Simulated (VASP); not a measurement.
# SnH2 (Fm-3m) in VASP: a series of runs

SnH2 is run at these levels: PBE-based screened hybrid with 40 % exact exchange, HSE06, PBE; tasks: single point.

Everything below comes from runs of VASP 6.6.1. Logs are shortened: lines on timing, memory, paths and dates and some standing lists are left out, and cuts for length are marked.

## 1. The cell of the first run

It takes space group Fm-3m (No. 225, cubic). The conventional cell has a = 5.309 Å, b = 5.309 Å, c = 5.309 Å, α = 90.00°, β = 90.00°, γ = 90.00°. Sn (site symmetry m-3m) has 8 H at 2.30 Å within 3.0 Å. H (site symmetry -43m) has 4 Sn at 2.30 Å and 6 H at 2.65 Å within 3.0 Å.

## 2. Single point, PBE-based screened hybrid with 40 % exact exchange

Contents of POSCAR:

```
SnH2
1.0
    0.0000000000      2.6545080109      2.6545080109
    2.6545080109      0.0000000000      2.6545080109
    2.6545080109      2.6545080109      0.0000000000
Sn H
1 2
Direct
    0.0000000000      0.0000000000      0.0000000000
    0.2500000000      0.2500000000      0.2500000000
    0.7500000000      0.7500000000      0.7500000000
```

Contents of INCAR.step1:

```
PREC = Accurate ; ENCUT = 400
EDIFF = 1E-5 ; ISMEAR = -1
SIGMA = 0.02 ; LREAL = F
LASPH = T ; NELM = 120
ALGO = Normal ; ISIF = 2
LWAVE = T ; GGA = PE
NBANDS = 15 ; GGA_COMPAT = F
```

Contents of INCAR.step2:

```
PREC = Accurate ; ENCUT = 400
EDIFF = 1E-6 ; ISMEAR = -1
SIGMA = 0.02 ; LREAL = F
LASPH = T ; NELM = 120
ALGO = Normal ; ISIF = 2
LWAVE = F ; LCHARG = T
GGA = PE ; LHFCALC = T
AEXX = 0.4 ; HFSCREEN = 0.5
PRECFOCK = Normal ; LELF = T
LVHAR = T ; ISTART = 1
NBANDS = 15 ; GGA_COMPAT = F
```

Contents of KPOINTS:

```
Automatic mesh
0
Gamma
  4 4 4
```

Potentials or basis: VASP PAW PBE potentials, release 64 (Sn_d, H).

On the command line:

```
$ cat potpaw_PBE.64/Sn_d/POTCAR potpaw_PBE.64/H/POTCAR > POTCAR
$ cp INCAR.step1 INCAR
$ mpirun -np 1 vasp_std > vasp.out
$ cp INCAR.step2 INCAR
$ mpirun -np 1 vasp_std > vasp.out
```

OUTCAR:

```text
PREC = Accurate
   ENCUT = 400
   EDIFF = 1E-6
   ISMEAR = -1
   LREAL = F
   LASPH = T
   NELM = 120
   ISIF = 2
   GGA = PE
   LHFCALC = T
   AEXX = 0.4
   HFSCREEN = 0.5
   PRECFOCK = Normal
   ISTART = 1

 ion  position               nearest neighbor table
   1  0.000  0.000  0.000-   3 2.30   3 2.30   3 2.30   2 2.30   3 2.30   2 2.30   2 2.30   2 2.30

   2  0.250  0.250  0.250-   1 2.30   1 2.30   1 2.30   1 2.30
   3  0.750  0.750  0.750-   1 2.30   1 2.30   1 2.30   1 2.30

  LATTYP: Found a face centered cubic cell.
 ALAT       =     5.3090160218

  Lattice vectors:

 A1 = (   0.0000000000,   2.6545080109,   2.6545080109)
 A2 = (   2.6545080109,   0.0000000000,   2.6545080109)
 A3 = (   2.6545080109,   2.6545080109,   0.0000000000)

Analysis of symmetry for initial positions (statically):
=====================================================================
 Subroutine PRICEL returns:
 Original cell was already a primitive cell.

 Routine SETGRP: Setting up the symmetry group for a
 face centered cubic supercell.

 Subroutine GETGRP returns: Found 48 space group operations
 (whereof 48 operations were pure point group operations)
 out of a pool of 48 trial point group operations.

The static configuration has the point symmetry O_h .

Analysis of symmetry for dynamics (positions and initial velocities):
=====================================================================
 Subroutine PRICEL returns:
 Original cell was already a primitive cell.

 Routine SETGRP: Setting up the symmetry group for a
 face centered cubic supercell.

 Subroutine GETGRP returns: Found 48 space group operations
 (whereof 48 operations were pure point group operations)
 out of a pool of 48 trial point group operations.

The dynamic configuration has the point symmetry O_h .

 Subroutine INISYM returns: Found 48 space group operations
 (whereof 48 operations are pure point group operations),
 and found     1 'primitive' translations

----------------------------------------------------------------------------------------

                                     Primitive cell

  volume of cell :      37.4095

  direct lattice vectors                    reciprocal lattice vectors
     0.000000000  2.654508011  2.654508011    -0.188358821  0.188358821  0.188358821
     2.654508011  0.000000000  2.654508011     0.188358821 -0.188358821  0.188358821
     2.654508011  2.654508011  0.000000000     0.188358821  0.188358821 -0.188358821

  length of vectors
     3.754041230  3.754041230  3.754041230     0.326247049  0.326247049  0.326247049

  position of ions in fractional coordinates (direct lattice)
     0.000000000  0.000000000  0.000000000
     0.250000000  0.250000000  0.250000000
     0.750000000  0.750000000  0.750000000

  ion indices of the primitive-cell ions
   primitive index   ion index
                 1           1
                 2           2
                 3           3

----------------------------------------------------------------------------------------

 KPOINTS: Automatic mesh

Automatic generation of k-mesh.
 Grid dimensions read from file:
 generate k-points for:    4    4    4

 Generating k-lattice:

  Cartesian coordinates                     Fractional coordinates (reciprocal lattice)
    -0.047089705  0.047089705  0.047089705     0.250000000  0.000000000  0.000000000
     0.047089705 -0.047089705  0.047089705     0.000000000  0.250000000  0.000000000
     0.047089705  0.047089705 -0.047089705     0.000000000  0.000000000  0.250000000

  Length of vectors
     0.081561762  0.081561762  0.081561762

  Shift w.r.t. Gamma in fractional coordinates (k-lattice)
     0.000000000  0.000000000  0.000000000

 Subroutine IBZKPT returns following result:
 ===========================================

 Found      8 irreducible k-points:

 Following reciprocal coordinates:
            Coordinates               Weight
  0.000000  0.000000  0.000000      1.000000
  0.250000  0.000000  0.000000      8.000000
  0.500000  0.000000  0.000000      4.000000
  0.250000  0.250000  0.000000      6.000000
  0.500000  0.250000  0.000000     24.000000
 -0.250000  0.250000  0.000000     12.000000
  0.500000  0.500000  0.000000      3.000000
 -0.250000  0.500000  0.250000      6.000000
   k-points           NKPTS =      8   k-points in BZ     NKDIM =     64   number of bands    NBANDS=     15
   number of dos      NEDOS =    301   number of ions     NIONS =      3
   total plane-waves  NPLWV =  13824
   dimension x,y,z NGX =    24 NGY =   24 NGZ =   24
   dimension x,y,z NGXF=    48 NGYF=   48 NGZF=   48
   ions per type =               1   2
   NGX,Y,Z   is equivalent  to a cutoff of  10.63, 10.63, 10.63 a.u.
   NGXF,Y,Z  is equivalent  to a cutoff of  21.26, 21.26, 21.26 a.u.
 SYSTEM =  unknown system
   PREC   = accura    normal or accurate (medium, high low for compatibility)
   ISTART =      1    job   : 0-new  1-cont  2-samecut
   ICHARG =      0    charge: 1-file 2-atom 10-const
   ISPIN  =      1    spin polarized calculation?
   LNONCOLLINEAR =      F non collinear calculations
   LSORBIT =      F    spin-orbit coupling
   LASPH  =      T    aspherical Exc in radial PAW
   ENCUT  =  400.0 eV  29.40 Ry    5.42 a.u.   6.12  6.12  6.12*2*pi/ulx,y,z
   NELM   =    120;   NELMIN=  2; NELMDL=  0     # of ELM steps
   EDIFF  = 0.1E-05   stopping-criterion for ELM
   LREAL  =      F    real-space projection
   EDIFFG = 0.1E-04   stopping-criterion for IOM
   NSW    =      0    number of steps for IOM
   IBRION =     -1    ionic relax: 0-MD 1-quasi-New 2-CG
   NFREE  =      0    steps in history (QN), initial steepest desc. (CG)
   ISIF   =      2    stress and relaxation
   ISYM   =      3    0-nonsym 1-usesym 2-fastsym
   POTIM  = 0.5000    time-step for ionic-motion
   TEBEG  =    0.0;   TEEND  =   0.0 temperature during run
   PSTRESS=    0.0 pullay stress
   NELECT =      16.0000    total number of electrons
   NUPDOWN=      -1.0000    fix difference up-down
   EMIN   =  10.00;   EMAX   =-10.00  energy-range for DOS
   EFERMI =   0.00;   METHOD = LEGACY
   ISMEAR =    -1;   SIGMA  =   0.02  broadening in eV -4-tet -1-fermi 0-gaus
   EFERMI_NEDOS =   21; number of points for ismear=-14 and -15
   IALGO  =     38    algorithm
   IMIX   =      1    mixing-type and parameters
     AMIX     =   0.40;   BMIX     =  1.00
     AMIX_MAG =   1.60;   BMIX_MAG =  1.00
  volume/ion in A,a.u.               =      12.47        84.15
  Fermi-wavevector in a.u.,A,eV,Ry     =   1.233448  2.330878 20.699816  1.521394
  Thomas-Fermi vector in A             =   2.368178
   LORBIT       =      0    0 simple, 1 ext, 2 COOP (PROOUT), +10 PAW based schemes
   GGA     = PE    functional components
   LHFCALC =     T    Hartree Fock is set to
   PRECFOCK=normal    Normal, Fast or Accurate (Low or Medium for compatibility)
   ENCUT4O =  -1.0   cutoff for four orbital integrals eV
   NKREDX  =     1    reduce k-point grid by
   NKREDY  =     1    reduce k-point grid by
   NKREDZ  =     1    reduce k-point grid by
   AEXX    =    0.4000 exact exchange contribution
   HFSCREEN=    0.5000 screening length (either q_TF or 0.3 A-1)
   HFSCREENC=   0.5000 screening length for correlation (either q_TF or 0.3 A-1)
   ENCUTFOCK=  -1.0 apply spherical cutoff to Coloumb kernel
   IVDW    =     0    specifies the selected vdW correction
   LEPSILON=     F    determine dielectric tensor
   LRPA    =     F    only Hartree local field effects (RPA)
 non-spin polarized calculation
  energy-cutoff  :      400.00
  volume of cell :       37.41
 maximum number of plane-waves:       700
  NGX = 20; NGY = 20; NGZ = 20

 number of electron      16.0000002 magnetization

 Free energy of the ion-electron system (eV)
  ---------------------------------------------------
  ext. energy  EPLUGINS =         0.00000000
  ---------------------------------------------------
  free energy    TOTEN  =       -10.40566255 eV

  energy without entropy =      -10.40383736  energy(sigma->0) =      -10.40474995

 E-fermi :   6.6305     XC(G=0):  -7.7903

 val. band max:        6.5512099064   @ k =   0.5000   0.5000   0.0000
 cond. band min:       6.6495721104   @ k =   0.5000   0.0000   0.0000
 fundamental gap:      0.0983622040
 Fermi energy:         6.6304802913

 k-point     1 :       0.0000    0.0000    0.0000
  band No.  band energies     occupation
      1     -18.7031      2.00000
      2     -18.7031      2.00000
      3     -18.7031      2.00000
      4     -18.6625      2.00000
      5     -18.6625      2.00000
      6      -6.8872      2.00000
      7       4.7765      2.00000
      8      11.0994      0.00000
      9      11.0994      0.00000
     10      11.0994      0.00000
     11      11.8960      0.00000
     12      14.4094      0.00000
     13      14.4094      0.00000
     14      14.4094      0.00000
     15      17.4844      0.00000

 k-point     2 :       0.2500    0.0000    0.0000
  band No.  band energies     occupation
      1     -18.7101      2.00000
      2     -18.6922      2.00000
      3     -18.6922      2.00000
      4     -18.6564      2.00000
      5     -18.6564      2.00000
      6      -5.7777      2.00000
      7       2.7454      2.00000
      8       7.0316      0.00000
      9       9.9919      0.00000
     10       9.9919      0.00000
     11      11.4810      0.00000
     12      15.1365      0.00000
     13      15.1365      0.00000
     14      17.2353      0.00000
     15      17.9720      0.00000
[... 77 lines left out ...]
      3     -18.6367      2.00000
      4     -18.6367      2.00000
      5     -18.6363      2.00000
      6      -1.6293      2.00000
      7      -0.5202      2.00000
      8       2.8700      2.00000
      9       6.5512      1.96272
     10       6.5512      1.96272
     11      10.1826      0.00000
     12      16.6595      0.00000
     13      23.5537      0.00000
     14      23.8033      0.00000
     15      23.8033      0.00000

 k-point     8 :      -0.2500    0.5000    0.2500
  band No.  band energies     occupation
      1     -18.6991      2.00000
      2     -18.6991      2.00000
      3     -18.6791      2.00000
      4     -18.6498      2.00000
      5     -18.6367      2.00000
      6      -0.3494      2.00000
      7      -0.1202      2.00000
      8      -0.1202      2.00000
      9       5.0957      2.00000
     10      11.7302      0.00000
     11      11.7302      0.00000
     12      14.6589      0.00000
     13      16.6570      0.00000
     14      22.2048      0.00000
     15      22.2048      0.00000

------------------------ aborting loop because EDIFF is reached ----------------------------------------

  FORCE on cell =-STRESS in cart. coord.  units (eV):
  Direction    XX          YY          ZZ          XY          YZ          ZX
  --------------------------------------------------------------------------------------
  -------------------------------------------------------------------------------------
  Total       -0.4639269     -0.4639269     -0.4639269      0.0000000      0.0000000     -0.0000000
  in kB      -19.8690921    -19.8690921    -19.8690921      0.0000000      0.0000000     -0.0000000
  external PRESSURE =     -19.8690921 kB  Pullay stress =       0.0000000 kB

 VOLUME and BASIS-vectors are now :
 -----------------------------------------------------------------------------
  energy-cutoff  :      400.00
  volume of cell :       37.41
      direct lattice vectors                 reciprocal lattice vectors
     0.000000000  2.654508011  2.654508011    -0.188358821  0.188358821  0.188358821
     2.654508011  0.000000000  2.654508011     0.188358821 -0.188358821  0.188358821
     2.654508011  2.654508011  0.000000000     0.188358821  0.188358821 -0.188358821

 POSITION                                       TOTAL-FORCE (eV/Angst)
 -----------------------------------------------------------------------------------
      0.00000      0.00000      0.00000         0.000000      0.000000      0.000000
      1.32725      1.32725      1.32725        -0.000000     -0.000000     -0.000000
      3.98176      3.98176      3.98176         0.000000     -0.000000      0.000000
 -----------------------------------------------------------------------------------
    total drift:                               -0.000001     -0.000001     -0.000002

  FREE ENERGIE OF THE ION-ELECTRON SYSTEM (eV)
  ---------------------------------------------------
  free  energy   TOTEN  =       -10.4056625478 eV

  energy  without entropy=      -10.4038373590  energy(sigma->0) =      -10.40474995
```

Wall time 6.4 min (1 thread of Intel Xeon (Emerald Rapids), shared host); peak memory 0.24 GiB.

What came out:

- Free energy: -10.4057 eV
- Pressure: -2.0 GPa
- Band gap on the k mesh: zero (bands 8 and 9 overlap by 6.00 eV)

Caveat: the k points lie up to 0.51 Å⁻¹ apart, too coarse for converged energies and pressures of a metal; the structure was generated, so it needn't be the stable form of SnH2; the PAW data sets were made with another functional, which shifts forces and pressure a little; spin-orbit coupling is left out, which moves the levels of the heavy elements.

## 3. Single point, HSE06

POSCAR is that of step 2.

Contents of INCAR.step1:

```
  PREC = Accurate
  ENCUT = 400
  EDIFF = 1E-5
  ISMEAR = -1
  SIGMA = 0.02
  LREAL = F
  LASPH = T
  NELM = 120
  ALGO = Normal
  ISIF = 2
  LWAVE = T
  LCHARG = F
  GGA = PE
  NBANDS = 15
  GGA_COMPAT = F
```

Contents of INCAR.step2:

```
  PREC = Accurate
  ENCUT = 400
  EDIFF = 1E-6
  ISMEAR = -1
  SIGMA = 0.02
  LREAL = F
  LASPH = T
  NELM = 120
  ALGO = Normal
  ISIF = 2
  LWAVE = F
  LCHARG = F
  GGA = PE
  LHFCALC = T
  HFSCREEN = 0.2079
  PRECFOCK = Normal
  ISTART = 1
  NBANDS = 15
  GGA_COMPAT = F
```

KPOINTS is that of step 2.

Potentials or basis: VASP PAW PBE potentials, release 64 (Sn_d, H).

On the command line:

```
$ cat potpaw_PBE.64/Sn_d/POTCAR potpaw_PBE.64/H/POTCAR > POTCAR
$ cp INCAR.step1 INCAR
$ mpirun -np 1 vasp_std > vasp.out
$ cp INCAR.step2 INCAR
$ mpirun -np 1 vasp_std > vasp.out
```

Run time: 4.8 min. Hardware: 1 thread of Intel Xeon 8481C, shared host; peak memory 0.24 GiB.

The run converged. Its results:

| Property | Result |
| --- | --- |
| Free energy | -10.5917 eV |
| Pressure | -1.9 GPa |
| Band gap on the k mesh | zero (bands 8 and 9 overlap by 6.14 eV) |

Levels at points of the mesh, in eV from the Fermi level:
```csv
k point,band 5,band 6,band 7,band 8,band 9,band 10,band 11,band 12
"(0.00, 0.00, 0.00)",-24.75,-13.71,-1.94,4.57,4.57,4.57,5.32,7.92
"(0.50, 0.00, 0.00)",-24.73,-10.04,-8.26,0.02,2.81,2.81,3.80,7.60
"(0.50, 0.50, 0.00)",-24.72,-8.45,-7.41,-3.85,-0.06,-0.06,3.62,10.12
```

Caveat: the k points lie up to 0.51 Å⁻¹ apart, too coarse for converged energies and pressures of a metal; the structure was generated, so it needn't be the stable form of SnH2; the PAW data sets were made with another functional, which shifts forces and pressure a little; spin-orbit coupling is left out, which moves the levels of the heavy elements.

## 4. Single point, PBE

Contents of INCAR:

```
  ALGO = Normal
  EDIFF = 1E-6
  ENCUT = 500
  GGA = PE
  GGA_COMPAT = F
  ISIF = 2
  ISMEAR = 1
  LASPH = T
  LCHARG = T
  LELF = T
  LREAL = F
  LVHAR = T
  LWAVE = F
  NBANDS = 15
  NELM = 120
  PREC = Accurate
  SIGMA = 0.2
```

Contents of KPOINTS:

```
k-points
0
Gamma
  6 6 6
```

POSCAR is that of step 3.

On the command line:

```
$ cat potpaw_PBE.64/Sn_d/POTCAR potpaw_PBE.64/H/POTCAR > POTCAR
$ mpirun -np 1 vasp_std > vasp.out
```

Wall time 10 s (1 thread of Intel Xeon 8481C, shared host); peak memory 0.15 GiB.

It converged, with:

- Free energy: -9.0821 eV
- Pressure: 1.5 GPa
- Band gap on the k mesh: zero (bands 8 and 9 overlap by 5.23 eV)

Levels at points of the mesh, in eV from the Fermi level:
```csv
k point,band 5,band 6,band 7,band 8,band 9,band 10,band 11,band 12
"(0.00, 0.00, 0.00)",-21.79,-11.62,-1.01,4.57,4.57,4.57,5.18,8.01
"(0.50, 0.00, 0.00)",-21.75,-8.37,-6.67,0.55,3.00,3.00,3.92,7.70
"(0.50, 0.50, 0.00)",-21.74,-6.81,-6.14,-2.66,0.42,0.42,3.90,9.66
```

Caveat: the structure was generated, so it needn't be the stable form of SnH2; spin-orbit coupling is left out, which moves the levels of the heavy elements.

## 5. Summary

```tsv
level	k mesh	cutoff (eV)	smearing	grid for exact exchange (PRECFOCK)	share of exact exchange	screening parameter	gap on the mesh (eV)	pressure (GPa)
PBE-based screened hybrid with 40 % exact exchange	4 × 4 × 4	400	fermi-dirac 0.02 eV	Normal	0.4	0.5 1/Å	none	-2.0
HSE06	4 × 4 × 4	400	fermi-dirac 0.02 eV	Normal	0.25	0.2079 1/Å	none	-1.9
PBE	6 × 6 × 6	500	methfessel-paxton 0.2 eV	-	-	-	none	1.5
```

Alike in all rows: task single point; potentials or basis VASP PAW PBE potentials, release 64 (Sn_d, H); no spin polarisation; cell as given.

Caveats: some runs use coarse meshes; the structure was generated, so it needn't be the stable form of SnH2; spin-orbit coupling is left out, which moves the levels of the heavy elements; the PAW data sets were made with another functional, which shifts forces and pressure a little (at least some runs).

Total energies depend on the potentials used, so only differences within one code and one set of settings carry meaning.

The gap in the log of VASP goes by the Fermi energy; the results here count the filled bands.